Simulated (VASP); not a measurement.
# SnO2 in VASP: notebook

Runs on SnO2. Level: PBE. Tasks: single point.

Everything below comes from runs of VASP 6.6.1. Logs are shortened: lines on timing, memory, paths and dates and some standing lists are left out, and cuts for length are marked.

## Step 1: The cell of the first run

The typed cell holds 6 atoms: a = 4.828 Å, b = 4.828 Å, c = 3.238 Å, α = 90.00°, β = 90.00°, γ = 90.00°.

## Step 2: Single point, PBE

INCAR reads:

```
SYSTEM = SnO2
ALGO     = Normal         ! electronic algorithm
EDIFF    = 1E-7           ! SCF threshold, eV
ENCUT    = 520            ! plane-wave cutoff, eV
GGA      = PE             ! functional
ISIF     = 2              ! what is computed and relaxed
ISMEAR   = 0              ! smearing method
LASPH    = .TRUE.         ! aspherical terms in the spheres
LCHARG   = .FALSE.        ! write CHGCAR
LREAL    = .FALSE.        ! projectors in reciprocal space
LWAVE    = .FALSE.        ! write WAVECAR
NBANDS   = 35             ! bands
NELM     = 80             ! most SCF steps
PREC     = Accurate       ! precision mode
SIGMA    = 0.02           ! smearing width, eV
```

KPOINTS reads:

```
k-points
0
G
  6 6 8
  0 0 0
```

POSCAR reads:

```
SnO2
1.0
    4.8277933061      0.0000000000      0.0000000000
    0.0000000000      4.8278069700      0.0000000000
    0.0000000000      0.0000000000      3.2379014612
Sn O
2 4
Direct
    0.5000000000      0.5000000000      0.5000000000
    0.0000000000      0.0000000000      0.0000000000
    0.3065724418      0.3066303342      0.0000000000
    0.8065724418      0.1933696658      0.5000000000
    0.1934275582      0.8066303342      0.5000000000
    0.6934275582      0.6933696658      0.0000000000
```

Potentials or basis: VASP PAW PBE potentials, release 64 (Sn_d, O).

Run with:

```console
$ cat potpaw_PBE.64/Sn_d/POTCAR potpaw_PBE.64/O/POTCAR > POTCAR
$ mpirun -np 1 vasp_std > vasp.out
```

OUTCAR:

```text
SYSTEM = SnO2
   EDIFF = 1E-7
   ENCUT = 520
   GGA = PE
   ISIF = 2
   ISMEAR = 0
   LASPH = .TRUE.
   LREAL = .FALSE.
   NELM = 80
   PREC = Accurate

 ion  position               nearest neighbor table
   1  0.500  0.500  0.500-   3 2.09   6 2.09   3 2.09   6 2.09   5 2.09   4 2.09
   2  0.000  0.000  0.000-   4 2.09   5 2.09   4 2.09   5 2.09   3 2.09   6 2.09
   3  0.307  0.307  0.000-   1 2.09   1 2.09   2 2.09
   4  0.807  0.193  0.500-   2 2.09   2 2.09   1 2.09
   5  0.193  0.807  0.500-   2 2.09   2 2.09   1 2.09
   6  0.693  0.693  0.000-   1 2.09   1 2.09   2 2.09

  LATTYP: Found a simple tetragonal cell.
 ALAT       =     4.8277933061
 C/A-ratio  =     0.6706793883

  Lattice vectors:

 A1 = (   4.8277933061,   0.0000000000,   0.0000000000)
 A2 = (   0.0000000000,   4.8278069700,   0.0000000000)
 A3 = (   0.0000000000,   0.0000000000,   3.2379014612)

Analysis of symmetry for initial positions (statically):
=====================================================================
 Subroutine PRICEL returns:
 Original cell was already a primitive cell.

 Routine SETGRP: Setting up the symmetry group for a
 simple tetragonal supercell.

 Subroutine GETGRP returns: Found  8 space group operations
 (whereof  4 operations were pure point group operations)
 out of a pool of 16 trial point group operations.

The static configuration has the point symmetry C_2h.
 The point group associated with its full space group is D_2h.

Analysis of symmetry for dynamics (positions and initial velocities):
=====================================================================
 Subroutine PRICEL returns:
 Original cell was already a primitive cell.

 Routine SETGRP: Setting up the symmetry group for a
 simple tetragonal supercell.

 Subroutine GETGRP returns: Found  8 space group operations
 (whereof  4 operations were pure point group operations)
 out of a pool of 16 trial point group operations.

The dynamic configuration has the point symmetry C_2h.
 The point group associated with its full space group is D_2h.

 Subroutine INISYM returns: Found  8 space group operations
 (whereof  4 operations are pure point group operations),
 and found     1 'primitive' translations

----------------------------------------------------------------------------------------

                                     Primitive cell

  volume of cell :      75.4679

  direct lattice vectors                    reciprocal lattice vectors
     4.827793306  0.000000000  0.000000000     0.207133971  0.000000000  0.000000000
     0.000000000  4.827806970  0.000000000     0.000000000  0.207133385  0.000000000
     0.000000000  0.000000000  3.237901461     0.000000000  0.000000000  0.308842011

  length of vectors
     4.827793306  4.827806970  3.237901461     0.207133971  0.207133385  0.308842011

  position of ions in fractional coordinates (direct lattice)
     0.500000000  0.500000000  0.500000000
     0.000000000  0.000000000  0.000000000
     0.306572442  0.306630334  0.000000000
     0.806572442  0.193369666  0.500000000
     0.193427558  0.806630334  0.500000000
     0.693427558  0.693369666  0.000000000

  ion indices of the primitive-cell ions
   primitive index   ion index
                 1           1
                 2           2
                 3           3
                 4           4
                 5           5
                 6           6

----------------------------------------------------------------------------------------

 KPOINTS: k-points

Automatic generation of k-mesh.
 Grid dimensions read from file:
 generate k-points for:    6    6    8

 Generating k-lattice:

  Cartesian coordinates                     Fractional coordinates (reciprocal lattice)
     0.034522329  0.000000000  0.000000000     0.166666667  0.000000000  0.000000000
     0.000000000  0.034522231  0.000000000     0.000000000  0.166666667  0.000000000
     0.000000000  0.000000000  0.038605251     0.000000000  0.000000000  0.125000000

  Length of vectors
     0.034522329  0.034522231  0.038605251

  Shift w.r.t. Gamma in fractional coordinates (k-lattice)
     0.000000000  0.000000000  0.000000000

 Subroutine IBZKPT returns following result:
 ===========================================

 Found     80 irreducible k-points:

 Following reciprocal coordinates:
            Coordinates               Weight
  0.000000  0.000000  0.000000      1.000000
  0.166667  0.000000  0.000000      2.000000
  0.000000  0.166667  0.000000      2.000000
  0.333333  0.000000  0.000000      2.000000
  0.000000  0.333333  0.000000      2.000000
  0.500000  0.000000  0.000000      1.000000
[... 16 lines left out ...]
  0.000000  0.500000  0.125000      2.000000
  0.166667  0.166667  0.125000      8.000000
 [... further k-points ...]
   k-points           NKPTS =     80   k-points in BZ     NKDIM =     80   number of bands    NBANDS=     35
   number of dos      NEDOS =    301   number of ions     NIONS =      6
   total plane-waves  NPLWV =  31104
   dimension x,y,z NGX =    36 NGY =   36 NGZ =   24
   dimension x,y,z NGXF=    72 NGYF=   72 NGZF=   48
   ions per type =               2   4
   NGX,Y,Z   is equivalent  to a cutoff of  12.40, 12.40, 12.32 a.u.
   NGXF,Y,Z  is equivalent  to a cutoff of  24.79, 24.79, 24.64 a.u.
 SYSTEM =  SnO2
   PREC   = accura    normal or accurate (medium, high low for compatibility)
   ISTART =      0    job   : 0-new  1-cont  2-samecut
   ICHARG =      2    charge: 1-file 2-atom 10-const
   ISPIN  =      1    spin polarized calculation?
   LNONCOLLINEAR =      F non collinear calculations
   LSORBIT =      F    spin-orbit coupling
   LASPH  =      T    aspherical Exc in radial PAW
   ENCUT  =  520.0 eV  38.22 Ry    6.18 a.u.   8.98  8.98  6.02*2*pi/ulx,y,z
   NELM   =     80;   NELMIN=  2; NELMDL= -5     # of ELM steps
   EDIFF  = 0.1E-06   stopping-criterion for ELM
   LREAL  =      F    real-space projection
   EDIFFG = 0.1E-05   stopping-criterion for IOM
   NSW    =      0    number of steps for IOM
   IBRION =     -1    ionic relax: 0-MD 1-quasi-New 2-CG
   NFREE  =      0    steps in history (QN), initial steepest desc. (CG)
   ISIF   =      2    stress and relaxation
   ISYM   =      2    0-nonsym 1-usesym 2-fastsym
   POTIM  = 0.5000    time-step for ionic-motion
   TEBEG  =    0.0;   TEEND  =   0.0 temperature during run
   PSTRESS=    0.0 pullay stress
   NELECT =      52.0000    total number of electrons
   NUPDOWN=      -1.0000    fix difference up-down
   EMIN   =  10.00;   EMAX   =-10.00  energy-range for DOS
   EFERMI =   0.00;   METHOD = LEGACY
   ISMEAR =     0;   SIGMA  =   0.02  broadening in eV -4-tet -1-fermi 0-gaus
   EFERMI_NEDOS =   21; number of points for ismear=-14 and -15
   IALGO  =     38    algorithm
   IMIX   =      4    mixing-type and parameters
     AMIX     =   0.40;   BMIX     =  1.00
     AMIX_MAG =   1.60;   BMIX_MAG =  1.00
  volume/ion in A,a.u.               =      12.58        84.88
  Fermi-wavevector in a.u.,A,eV,Ry     =   1.445956  2.732461 28.446926  2.090790
  Thomas-Fermi vector in A             =   2.564080
   LORBIT       =      0    0 simple, 1 ext, 2 COOP (PROOUT), +10 PAW based schemes
   GGA     = PE    functional components
   LHFCALC =     F    Hartree Fock is set to
   AEXX    =    0.0000 exact exchange contribution
   IVDW    =     0    specifies the selected vdW correction
   LEPSILON=     F    determine dielectric tensor
   LRPA    =     F    only Hartree local field effects (RPA)
 non-spin polarized calculation
 Gauss-broadening in eV      SIGMA  =   0.02
  energy-cutoff  :      520.00
  volume of cell :       75.47
 maximum number of plane-waves:      2068
   NGX = 17   NGY = 17   NGZ = 13

 number of electron      52.0000002 magnetization

 Free energy of the ion-electron system (eV)
  ---------------------------------------------------
  ext. energy  EPLUGINS =         0.00000000
  ---------------------------------------------------
  free energy    TOTEN  =       -37.31098844 eV

  energy without entropy =      -37.31098844  energy(sigma->0) =      -37.31098844

 E-fermi :   5.6678     XC(G=0): -10.9754

 val. band max:        5.5303432823   @ k =   0.0000   0.0000   0.0000
 cond. band min:       6.1995519890   @ k =   0.0000   0.0000   0.0000
 fundamental gap:      0.6692087067
 Fermi energy:         5.6678055790

 k-point     1 :       0.0000    0.0000    0.0000
  band No.  band energies     occupation
      1     -15.5050      2.00000
      2     -14.8413      2.00000
      3     -14.6476      2.00000
      4     -14.6204      2.00000
      5     -14.6204      2.00000
      6     -14.5545      2.00000
[... 27 lines left out ...]
     34      17.0103      0.00000
     35      17.7808      0.00000

 k-point     2 :       0.1667    0.0000    0.0000
  band No.  band energies     occupation
      1     -15.4677      2.00000
      2     -14.8832      2.00000
      3     -14.6468      2.00000
      4     -14.6190      2.00000
      5     -14.6189      2.00000
      6     -14.5830      2.00000
[... 27 lines left out ...]
     34      17.1119      0.00000
     35      17.7863      0.00000

 k-point     3 :       0.0000    0.1667    0.0000
  band No.  band energies     occupation
      1     -15.4677      2.00000
      2     -14.8832      2.00000
      3     -14.6468      2.00000
      4     -14.6190      2.00000
      5     -14.6189      2.00000
      6     -14.5830      2.00000
[... 27 lines left out ...]
     34      17.1112      0.00000
     35      17.8047      0.00000
[... 723 lines left out ...]
 k-point    23 :       0.0000    0.5000    0.1250
  band No.  band energies     occupation
      1     -15.1676      2.00000
      2     -15.1676      2.00000
      3     -14.7307      2.00000
      4     -14.7307      2.00000
      5     -14.5881      2.00000
      6     -14.5881      2.00000
[... 27 lines left out ...]
     34      17.6080      0.00000
     35      17.7972      0.00000

 k-point    24 :       0.1667    0.1667    0.1250
  band No.  band energies     occupation
      1     -15.3799      2.00000
      2     -14.9034      2.00000
      3     -14.7417      2.00000
      4     -14.7234      2.00000
      5     -14.6175      2.00000
      6     -14.5653      2.00000
[... 27 lines left out ...]
     34      17.3352      0.00000
     35      17.7291      0.00000

 [... further k-points ...]

------------------------ aborting loop because EDIFF is reached ----------------------------------------

  FORCE on cell =-STRESS in cart. coord.  units (eV):
  Direction    XX          YY          ZZ          XY          YZ          ZX
  --------------------------------------------------------------------------------------
  -------------------------------------------------------------------------------------
  Total        0.2312482      0.2321915      0.3834590      0.0000000      0.0000000      0.0000000
  in kB        4.9093822      4.9294082      8.1408035      0.0000000      0.0000000      0.0000000
  external PRESSURE =       5.9931980 kB  Pullay stress =       0.0000000 kB

 VOLUME and BASIS-vectors are now :
 -----------------------------------------------------------------------------
  energy-cutoff  :      520.00
  volume of cell :       75.47
      direct lattice vectors                 reciprocal lattice vectors
     4.827793306  0.000000000  0.000000000     0.207133971  0.000000000  0.000000000
     0.000000000  4.827806970  0.000000000     0.000000000  0.207133385  0.000000000
     0.000000000  0.000000000  3.237901461     0.000000000  0.000000000  0.308842011

 POSITION                                       TOTAL-FORCE (eV/Angst)
 -----------------------------------------------------------------------------------
      2.41390      2.41390      1.61895        -0.000000      0.000000      0.000000
      0.00000      0.00000      0.00000        -0.000000      0.000000      0.000000
      1.48007      1.48035      0.00000        -0.013935     -0.014120     -0.000000
      3.89397      0.93355      1.61895        -0.013935      0.014120     -0.000000
      0.93383      3.89426      1.61895         0.013935     -0.014120      0.000000
      3.34772      3.34745      0.00000         0.013935      0.014120      0.000000
 -----------------------------------------------------------------------------------
    total drift:                                0.000000      0.000000      0.000000

  FREE ENERGIE OF THE ION-ELECTRON SYSTEM (eV)
  ---------------------------------------------------
  free  energy   TOTEN  =       -37.3109884435 eV

  energy  without entropy=      -37.3109884435  energy(sigma->0) =      -37.31098844
```

Wall time 3.7 min (1 thread of Oxide Virtual Turin-like, shared host); peak memory 0.26 GiB.

What came out:

```
Free energy            : -37.3110 eV
Pressure               : 0.6 GPa
Largest force          : 0.020 eV/Å
Band gap on the k mesh : 0.67 eV
```

Forces in eV/Å, atoms in the order of the input:
```
Sn   0.000  0.000  0.000
Sn   0.000  0.000  0.000
O   -0.014 -0.014  0.000
O   -0.014  0.014  0.000
O    0.014 -0.014  0.000
O    0.014  0.014  0.000
```

Stress tensor (GPa, compression positive):
```
0.49 0.00 0.00
0.00 0.49 0.00
0.00 0.00 0.81
```

Caveat: semilocal functionals underestimate gaps, and a narrow one can read as zero; spin-orbit coupling is left out, which moves the levels of the heavy elements.

## Step 3: Single point, PBE

INCAR reads:

```
ALGO = Normal ; EDIFF = 1E-7
ENCUT = 520 ; GGA = PE
ISIF = 2 ; ISMEAR = 0
LASPH = T ; LCHARG = F
LREAL = F ; LWAVE = F
NBANDS = 35 ; NELM = 80
PREC = Accurate ; SIGMA = 0.05
```

KPOINTS reads:

```
k-points
0
Gamma
  6 6 8
```

POSCAR is that of step 2.

Potentials or basis: VASP PAW PBE potentials, release 64 (Sn_d, O).

Run with:

```console
$ cat potpaw_PBE.64/Sn_d/POTCAR potpaw_PBE.64/O/POTCAR > POTCAR
$ mpirun -np 1 vasp_std > vasp.out
```

Run time: 4.2 min. Hardware: 1 thread of Oxide Virtual Turin-like, shared host; peak memory 0.26 GiB.

The run converged. Its results:

```
Free energy            : -37.3110 eV
Pressure               : 0.6 GPa
Largest force          : 0.020 eV/Å
Band gap on the k mesh : 0.67 eV
```

Forces on the atoms (eV/Å):
```
Sn   0.000  0.000  0.000
Sn   0.000  0.000  0.000
O   -0.014 -0.014  0.000
O   -0.014  0.014  0.000
O    0.014 -0.014  0.000
O    0.014  0.014  0.000
```

Stress tensor (GPa, compression positive):
```
0.49 0.00 0.00
0.00 0.49 0.00
0.00 0.00 0.81
```

Levels at points of the mesh, in eV from the valence-band top:
| k point | band 23 | band 24 | band 25 | band 26 | band 27 | band 28 | band 29 | band 30 |
| --- | --- | --- | --- | --- | --- | --- | --- | --- |
| (0.00, 0.00, 0.00) | -1.26 | -0.74 | -0.74 | 0.00 | 0.67 | 5.69 | 6.06 | 6.06 |
| (0.50, 0.00, 0.00) | -1.21 | -1.21 | -0.61 | -0.61 | 3.88 | 3.88 | 6.80 | 6.80 |
| (0.00, 0.50, 0.00) | -1.21 | -1.21 | -0.61 | -0.61 | 3.88 | 3.88 | 6.81 | 6.81 |
| (0.50, 0.50, 0.00) | -1.33 | -1.33 | -0.85 | -0.85 | 4.27 | 4.27 | 7.15 | 7.15 |
| (0.00, 0.00, 0.50) | -1.53 | -1.53 | -1.18 | -1.18 | 5.59 | 5.59 | 9.36 | 9.36 |
| (0.50, 0.00, 0.50) | -1.02 | -1.02 | -0.75 | -0.75 | 5.85 | 5.85 | 7.60 | 7.60 |
| (0.00, 0.50, 0.50) | -1.02 | -1.02 | -0.75 | -0.75 | 5.85 | 5.85 | 7.60 | 7.60 |
| (0.50, 0.50, 0.50) | -0.92 | -0.92 | -0.78 | -0.78 | 4.35 | 4.35 | 8.61 | 8.61 |

Caveat: semilocal functionals underestimate gaps, and a narrow one can read as zero; spin-orbit coupling is left out, which moves the levels of the heavy elements.

## Step 4: Single point, PBE

INCAR reads:

```
PREC = Accurate
ENCUT = 520
EDIFF = 1E-6
ISMEAR = 0
SIGMA = 0.05
LREAL = F
LASPH = T
NELM = 60
ALGO = Normal
ISIF = 2
LWAVE = F
LCHARG = F
GGA = PE
NBANDS = 35
```

KPOINTS reads:

```
regular mesh
0
Gamma
  6 6 10
```

POSCAR is that of step 3.

Run with:

```console
$ cat potpaw_PBE.64/Sn_d/POTCAR potpaw_PBE.64/O/POTCAR > POTCAR
$ mpirun -np 1 vasp_std > vasp.out
```

Wall time 5.2 min (1 thread of Oxide Virtual Turin-like, shared host); peak memory 0.28 GiB.

It converged, with:

```
Free energy            : -37.3111 eV
Pressure               : 0.6 GPa
Largest force          : 0.020 eV/Å
Band gap on the k mesh : 0.67 eV
```

Forces on the atoms (eV/Å):
```
Sn   0.000  0.000  0.000
Sn   0.000  0.000  0.000
O   -0.014 -0.014  0.000
O   -0.014  0.014  0.000
O    0.014 -0.014  0.000
O    0.014  0.014  0.000
```

Stress tensor (GPa, compression positive):
```
0.50 0.00 0.00
0.00 0.50 0.00
0.00 0.00 0.82
```

Levels at points of the mesh, in eV from the valence-band top:
| k point | band 24 | band 25 | band 26 | band 27 | band 28 | band 29 |
| --- | --- | --- | --- | --- | --- | --- |
| (0.00, 0.00, 0.00) | -0.74 | -0.74 | 0.00 | 0.67 | 5.69 | 6.06 |
| (0.50, 0.00, 0.00) | -1.21 | -0.61 | -0.61 | 3.88 | 3.88 | 6.80 |
| (0.00, 0.50, 0.00) | -1.21 | -0.61 | -0.61 | 3.88 | 3.88 | 6.81 |
| (0.50, 0.50, 0.00) | -1.33 | -0.85 | -0.85 | 4.27 | 4.27 | 7.15 |
| (0.00, 0.00, 0.50) | -1.53 | -1.18 | -1.18 | 5.59 | 5.59 | 9.36 |
| (0.50, 0.00, 0.50) | -1.02 | -0.75 | -0.75 | 5.85 | 5.85 | 7.60 |
| (0.00, 0.50, 0.50) | -1.02 | -0.75 | -0.75 | 5.85 | 5.85 | 7.60 |
| (0.50, 0.50, 0.50) | -0.92 | -0.78 | -0.78 | 4.35 | 4.35 | 8.61 |

Caveat: semilocal functionals underestimate gaps, and a narrow one can read as zero; spin-orbit coupling is left out, which moves the levels of the heavy elements.

## Step 5: The runs side by side

| k mesh | smearing | gap on the mesh (eV) | pressure (GPa) | largest force (eV/Å) |
| --- | --- | --- | --- | --- |
| 6 × 6 × 8 | gaussian 0.02 eV | 0.67 | 0.6 | 0.02 |
| 6 × 6 × 8 | gaussian 0.05 eV | 0.67 | 0.6 | 0.02 |
| 6 × 6 × 10 | gaussian 0.05 eV | 0.67 | 0.6 | 0.02 |

Alike in all rows: task single point; level PBE; potentials or basis VASP PAW PBE potentials, release 64 (Sn_d, O); no spin polarisation; cell as given; cutoff (eV) 520.

Caveats: semilocal functionals underestimate gaps, and a narrow one can read as zero; spin-orbit coupling is left out, which moves the levels of the heavy elements.

Absolute energies hang on the potentials; compare differences alone.
